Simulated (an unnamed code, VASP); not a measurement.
# Two plane-wave programs on Na2S

INCAR

```
SYSTEM = Na2S
PREC = Accurate ; ENCUT = 500
EDIFF = 1E-6 ; ISMEAR = 0
SIGMA = 0.05 ; LREAL = .False.
LASPH = .True. ; NELM = 120
ALGO = Normal ; ISIF = 2
LWAVE = .False. ; LCHARG = .False.
GGA = PE ; IVDW = 12
NBANDS = 17 ; GGA_COMPAT = .False.
```

KPOINTS

```
Automatic mesh
0
Gamma
  6 6 6
  0 0 0
```

The input POSCAR:

```
Na2S
1.0
    0.0000000000      3.1373213628      3.1373213628
    3.1373213628      0.0000000000      3.1373213628
    3.1373213628      3.1373213628      0.0000000000
S Na
1 2
Direct
    0.0000000000      0.0000000000      0.0000000000
    0.2500000000      0.2500000000      0.2500000000
    0.7500000000      0.7500000000      0.7500000000
```

Input for the unnamed code:

```yaml
crystal:
  lattice:
    - [0.0, 3.1373213628, 3.1373213628]
    - [3.1373213628, 0.0, 3.1373213628]
    - [3.1373213628, 3.1373213628, 0.0]
  atoms:
    - { symbol: S, position: [0.0, 0.0, 0.0] }
    - { symbol: Na, position: [0.25, 0.25, 0.25] }
    - { symbol: Na, position: [0.75, 0.75, 0.75] }
basis:
  ecutwfc: 420
kpoints:
  mp_grid: { grid: [6, 6, 6] }
hamiltonian:
  xc: pbe
  dispersion: d3bj
scf:
  occupations: { method: gaussian, width: 0.05 }
output:
  forces: true
  stress: true
  eigenvalues: true
```

Alike in both runs: task single point; functional PBE; dispersion D3(BJ); k mesh 6 × 6 × 6; occupations gaussian, width 0.05 eV; no spin polarisation.

|  | VASP | unnamed code |
| --- | --- | --- |
| version | VASP 6.6.1 | unnamed code |
| potentials or method | VASP PAW PBE potentials, release 64 (S, Na_pv) | scalar-relativistic, plane waves, PAW |
| plane-wave cutoff (eV) | 500 | 420 |
| valence electrons in the cell | 20 | 24 |

|  | VASP | unnamed code | unnamed code less VASP |
| --- | --- | --- | --- |
| gap on the k mesh at the Fermi level (eV) | 2.92 | 2.93 | +0.003 |
| least direct gap on the mesh (eV) | 2.92 | 2.93 | +0.003 |
| pressure (GPa) | 3.0 | 3.0 | -0.03 |

VASP's potentials hold 20 valence electrons a cell and the unnamed code's 24, so a difference there can come from the potentials and not from the codes.

Time and hardware:

- unnamed code: 1.9 s of wall time on 1 thread of an Arm Neoverse N1, started by `dft run input.yaml --threads 1 --pin off --max-ram 2560MiB --backend cpu --events-out ev --progress --plain --runs-dir out`.

Each time is that of a single run on a host shared with other jobs, which can slow it. A time includes anything else that the run computed. The unnamed code was a development build.
